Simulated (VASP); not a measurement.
Be3Te2Se:

```xyz
6
Lattice="3.7670 0.0000 0.0000 -1.8835 3.2623 0.0000 0.0000 0.0000 9.2270" Properties=species:S:1:pos:R:3 pbc="T T T"
Be    0.0000    2.1749    5.3824
Be    0.0000    0.0000    2.3068
Be    1.8835    1.0874    8.4581
Te    0.0000    2.1749    3.0756
Te    1.8835    1.0874    6.1514
Se    0.0000    0.0000    0.0000
```

```yaml
Program: VASP 6.6.1
Task: relaxation of cell and atoms
Functional: PBE
Potentials_or_basis: VASP PAW PBE potentials, release 64 (Be, Te, Se)
Cutoff: 600 eV
k_mesh: 4 × 4 × 2
Occupations: gaussian, width 0.15 eV
Spin: no spin polarisation
```

At the start: pressure 8.8 GPa; volume 18.90 Å³/atom.

Problem. How do energy, volume and symmetry change on relaxing?

Solution. Over 7 steps the energy falls by 78.9 meV/atom and the volume is 21.09 Å³/atom (+11.6 %); space group P3m1 (No. 156, to 0.1 Å) before and after.

Step by step:
```
step  energy change (eV)  largest force (eV/Å)  pressure (GPa)  volume (Å³)
   1              0.0000                1.1705            8.75       113.39
   2             -0.3944                0.4489           -1.98       131.19
   3             -0.4106                0.5397           -0.51       127.85
   4             -0.4410                0.3771           -0.31       127.24
   5             -0.4681                0.1980            0.34       125.72
   6             -0.4690                0.1413            0.21       125.98
   7             -0.4732                0.0661           -0.09       126.53
```

Final structure:
```
Be Te Se
1.0
     3.91925    0.00000    0.00000
    -1.95962    3.39417    0.00000
     0.00000    0.00000    9.51139
Be Te Se
3 2 1
Cartesian
  0.0000 2.2628 5.5531
  0.0000 0.0000 2.2483
  1.9596 1.1314 8.8533
  0.0000 2.2628 3.1056
  1.9596 1.1314 6.3912
  -1.9596 3.3942 0.0048
```

Caveat: the k points lie up to 0.46 Å⁻¹ apart in the final cell; the relaxation stopped at a loose force limit of 0.08 eV/Å, so its end isn't a converged minimum.

Cost: the PBE cell relaxation behind this (6 atoms in its input) took 3.1 min on one MPI rank of Intel Xeon (Emerald Rapids). Command: `mpirun -np 1 vasp_std > vasp.out`. The host was shared, so the time is rough.
